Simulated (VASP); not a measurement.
Input of a VASP 6.6.1 run:

File INCAR:

```
PREC = Accurate
ENCUT = 520
EDIFF = 1E-6
ISMEAR = 0
SIGMA = 0.01
LREAL = False
LASPH = True
NELM = 120
ALGO = Normal
ISIF = 2
LWAVE = False
LCHARG = True
GGA = PE
LELF = True
LVHAR = True
NBANDS = 82
NELECT = 130.0
GGA_COMPAT = False
```

File KPOINTS:

```
Automatic mesh
0
Gamma
  1 1 1
  0.25 0.25 0.25
```

POSCAR

```
Si8HO16
1.0
    0.0000000000      5.0813926894      7.0944098913
    5.0813926894      0.0000000000      7.0944098913
    5.0813926894      5.0813926894      0.0000000000
Si O H
8 16 1
Direct
    0.2314482904      0.2598510193      0.4703084559
    0.7418666397      0.7697198946      0.9318912657
    0.0770748009      0.6730291015      0.1217854595
    0.5873833976      0.1824000953      0.5988920790
    0.3983265362      0.8669774656      0.3336054752
    0.8663595544      0.3565702835      0.8674091054
   -0.0133030457      0.0312198062      0.2574126899
    0.5323960258      0.4492743334      0.8512159255
    0.0534554336      0.2584467739      0.6611237158
    0.5152584202      0.8556525179      0.0896501013
    0.5128466581      0.3293429501      0.7462235880
    0.9962351184      0.8409597468      0.2458349040
    0.3795166917      0.2802343727      0.5273443640
    0.8937918476      0.7694754276      1.0096726767
    0.1707016084      0.9191304646      0.3805395238
    0.6985444346      0.2803376262      1.0088431192
    0.0326435327      0.1621786110      0.0379910946
    0.6650972967      0.5437432411      0.7146477151
    0.3799838578      0.0442174008      0.3861951089
    0.8567443561      0.5398585615      0.9064873530
    0.2909837719      0.6242537379      0.9511284805
    0.7660688522      0.1844463910      0.4032943462
    0.1243418614      0.4567739264      0.2819458375
    0.6914475553      0.9393475183      0.7136794155
    0.5261564748      0.6609186552      0.4587428655
```

Potentials or basis: VASP PAW PBE potentials, release 64 (Si, O, H).

The run is started by

```bash
$ cat potpaw_PBE.64/Si/POTCAR potpaw_PBE.64/O/POTCAR potpaw_PBE.64/H/POTCAR > POTCAR
$ mpirun -np 1 vasp_std > vasp.out
```

Estimate the largest force.

0.140 eV/Å.

Forces on the atoms (eV/Å):
```
Si  -0.031 -0.011  0.001
Si   0.003 -0.017  0.018
Si   0.019 -0.041 -0.012
Si   0.009 -0.014  0.012
Si  -0.018  0.082 -0.027
Si  -0.028  0.059  0.078
Si   0.036  0.021 -0.059
Si   0.022 -0.082 -0.112
O    0.006  0.011  0.014
O    0.008  0.031  0.006
O    0.001 -0.001  0.031
O   -0.001  0.005  0.010
O   -0.006 -0.010 -0.028
O   -0.005  0.018 -0.013
O   -0.006  0.000  0.010
O    0.013  0.039 -0.035
O   -0.019 -0.035  0.026
O    0.001 -0.032  0.077
O    0.009 -0.019  0.009
O   -0.014 -0.013 -0.031
O   -0.013  0.019 -0.005
O   -0.014  0.007 -0.012
O    0.007  0.025  0.013
O    0.003  0.004  0.007
H    0.018 -0.045  0.021
```

Caveat: the cell carries a net charge on a neutralising background, which shifts energy and pressure.

Run time: the PBE single point behind this (25 atoms in its input) needed 3.9 min on one MPI rank of Intel Xeon 8481C. The host was shared, so the time is rough.
